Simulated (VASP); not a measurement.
Write the native input for VASP 6.6.1 that does the following.

```
Task                   : single point
Functional             : PBE
Potentials or basis    : VASP PAW PBE potentials, release 64 (W_sv, S)
Cutoff                 : 520 eV
k mesh                 : 9 × 9 × 1
Occupations            : gaussian, width 0.01 eV
Spin                   : no spin polarisation
Dipole correction      : yes
Further INCAR settings : ALGO = Normal; EDIFF = 1e-07; NBANDS = 20
```

The structure of WS2 lies in POSCAR:

```
WS2
1.0
    3.1803123180      0.0000000000      0.0000000000
   -1.5901561590      2.7542312593      0.0000000000
    0.0000000000      0.0000000000     30.8325707176
W S
1 2
Direct
    0.3333333333      0.6666666667      0.2918991116
    0.6666666667      0.3333333333      0.3424814092
    0.6666666667      0.3333333333      0.2413168140
```

The input as run:

INCAR

```
PREC = Accurate ; ENCUT = 520
EDIFF = 1E-7 ; ISMEAR = 0
SIGMA = 0.01 ; LREAL = False
LASPH = True ; NELM = 60
ALGO = Normal ; ISIF = 2
LWAVE = False ; LCHARG = True
LDIPOL = True ; IDIPOL = 3
DIPOL = 0.5 0.5 0.292 ; GGA = PE
LELF = True ; LVHAR = True
LVACPOTAV = True ; NBANDS = 20
```

KPOINTS

```
regular mesh
0
Gamma
  9 9 1
```

Potentials or basis: VASP PAW PBE potentials, release 64 (W_sv, S).

Launch:

```bash
$ cat potpaw_PBE.64/W_sv/POTCAR potpaw_PBE.64/S/POTCAR > POTCAR
$ mpirun -np 1 vasp_std > vasp.out
```

It gave:

The largest force is 0.284 eV/Å. The band gap on the k mesh is 1.81 eV and the ionisation potential of the upper face is 5.70 eV.

Caveat: spin-orbit coupling is left out, which moves the levels of the heavy elements.

It took 2.4 min on 1 thread of Intel(R) Xeon(R) Platinum 8488C (Sapphire Rapids), on a shared host, peak memory 0.39 GiB.
